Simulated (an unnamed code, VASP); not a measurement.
## SiC in VASP and in the unnamed code

File INCAR:

```
PREC     = Accurate       # precision mode
ENCUT    = 520            # plane-wave cutoff, eV
EDIFF    = 1E-7           # SCF threshold, eV
ISMEAR   = 0              # smearing method
SIGMA    = 0.05           # smearing width, eV
LREAL    = Auto         
LASPH    = True           # aspherical terms in the spheres
NELM     = 100            # most SCF steps
ALGO     = Normal         # electronic algorithm
ISIF     = 2              # what is computed and relaxed
LWAVE    = False          # write WAVECAR
LCHARG   = True           # write CHGCAR
LDIPOL   = True         
IDIPOL   = 3            
DIPOL    = 0.5 0.5 0.425
GGA      = PE             # functional
IVDW     = 12             # dispersion correction
LELF     = True           # ELF
LVHAR    = True         
LVACPOTAV= True         
NBANDS   = 66             # bands
```

The input KPOINTS:

```
regular mesh
0
Gamma
  3 3 1
```

Contents of POSCAR:

```
SiC
1.0
    6.1499993378      0.0000000000      0.0000000000
   -3.0749996689      5.3260556598      0.0000000000
    0.0000000000      0.0000000000     25.4242351110
C Si
12 12
Direct
    0.5000000000      0.0000000000      0.3146604004
    0.5000000000      0.5000000000      0.3146604004
    0.0000000000      0.0000000000      0.3146604004
    0.0000000000      0.5000000000      0.3146604004
    0.6666666667      0.8333333333      0.4134136846
    0.6666666667      0.3333333333      0.4134136846
    0.1666666667      0.8333333333      0.4134136846
    0.1666666667      0.3333333333      0.4134136846
    0.8354641765      0.6650254495      0.5142713547
    0.8310559916      0.1692974066      0.5139711843
    0.3305024635      0.6692149395      0.5145421790
    0.3351882225      0.1650052433      0.5144406622
    0.1666666667      0.8333333333      0.3393487215
    0.1666666667      0.3333333333      0.3393487215
    0.6666666667      0.8333333333      0.3393487215
    0.6666666667      0.3333333333      0.3393487215
    0.3332611804      0.6667182785      0.4371223013
    0.3337979965      0.1665732522      0.4360667778
    0.8334776929      0.6662141723      0.4360874787
    0.8330495605      0.1669922570      0.4369165153
    0.4985127248      0.5020982893      0.5255767301
    0.5014112992      0.0000619039      0.5413821446
   -0.0001512704      0.4987955764      0.5418716940
   -0.0017611268      0.0018217950      0.5234213985
```

Input for the unnamed code:

```yaml
crystal:
  lattice:
    - [6.1499993378, 0.0, 0.0]
    - [-3.0749996689, 5.3260556598, 0.0]
    - [0.0, 0.0, 25.424235111]
  atoms:
    - { symbol: C, position: [0.5, 0.0, 0.3146604004] }
    - { symbol: C, position: [0.5, 0.5, 0.3146604004] }
    - { symbol: C, position: [0.0, 0.0, 0.3146604004] }
    - { symbol: C, position: [0.0, 0.5, 0.3146604004] }
    - { symbol: Si, position: [0.1666666667, 0.8333333333, 0.3393487215] }
    - { symbol: Si, position: [0.1666666667, 0.3333333333, 0.3393487215] }
    - { symbol: Si, position: [0.6666666667, 0.8333333333, 0.3393487215] }
    - { symbol: Si, position: [0.6666666667, 0.3333333333, 0.3393487215] }
    - { symbol: C, position: [0.6666666667, 0.8333333333, 0.4134136846] }
    - { symbol: C, position: [0.6666666667, 0.3333333333, 0.4134136846] }
    - { symbol: C, position: [0.1666666667, 0.8333333333, 0.4134136846] }
    - { symbol: C, position: [0.1666666667, 0.3333333333, 0.4134136846] }
    - { symbol: Si, position: [0.3332611804, 0.6667182785, 0.4371223013] }
    - { symbol: Si, position: [0.3337979965, 0.1665732522, 0.4360667778] }
    - { symbol: Si, position: [0.8334776929, 0.6662141723, 0.4360874787] }
    - { symbol: Si, position: [0.8330495605, 0.166992257, 0.4369165153] }
    - { symbol: C, position: [0.8354641765, 0.6650254495, 0.5142713547] }
    - { symbol: C, position: [0.8310559916, 0.1692974066, 0.5139711843] }
    - { symbol: C, position: [0.3305024635, 0.6692149395, 0.514542179] }
    - { symbol: C, position: [0.3351882225, 0.1650052433, 0.5144406622] }
    - { symbol: Si, position: [0.4985127248, 0.5020982893, 0.5255767301] }
    - { symbol: Si, position: [0.5014112992, 6.19039e-05, 0.5413821446] }
    - { symbol: Si, position: [-0.0001512704, 0.4987955764, 0.541871694] }
    - { symbol: Si, position: [-0.0017611268, 0.001821795, 0.5234213985] }
basis:
  ecutwfc: 420
kpoints:
  mp_grid: { grid: [3, 3, 1] }
hamiltonian:
  xc: pbe
  dispersion: d3bj
scf:
  occupations: { method: gaussian, width: 0.05 }
output:
  forces: true
  eigenvalues: true
  write_density: true
  volumetric_format: npy
efield:
  axis: 3
  dipole_correction: true
  ramp_width: 0.04
```

Alike in both runs: task single point; functional PBE; dispersion D3(BJ); k mesh 3 × 3 × 1; occupations gaussian, width 0.05 eV; no spin polarisation.

|  | VASP | unnamed code |
| --- | --- | --- |
| version | VASP 6.6.1 | unnamed code |
| potentials or method | VASP PAW PBE potentials, release 64 (C, Si) | scalar-relativistic, plane waves, PAW |
| plane-wave cutoff (eV) | 520 | 420 |
| valence electrons in the cell | 96 | 96 |

|  | VASP | unnamed code | unnamed code less VASP |
| --- | --- | --- | --- |
| gap on the k mesh at the Fermi level (eV) | none | none | - |
| rms of the force components (eV/Å) | 0.942 | 0.943 | +0.0010 |
| work function, face that differs most (eV) | 4.28 | 4.27 | -0.007 |

A gap of «none» marks a metal or a gap that the smearing closes.

The k mesh is coarse, so the values compare programs but aren't converged.

Run times:

|  | VASP | unnamed code |
| --- | --- | --- |
| wall time | not given | 24 s |
| run on | 1 core | 2 threads |
| processor | Intel Xeon 8259CL | Arm Neoverse V1 |
| launch command | `mpirun -np 1 vasp_std > vasp.out` | `dft run input.yaml --threads 2 --pin off --max-ram 5120MiB --backend cpu --events-out ev --progress --plain --runs-dir out` |

Each time is that of a single run on a host shared with other jobs, which can slow it. A time includes anything else that the run computed. The unnamed code was a development build.
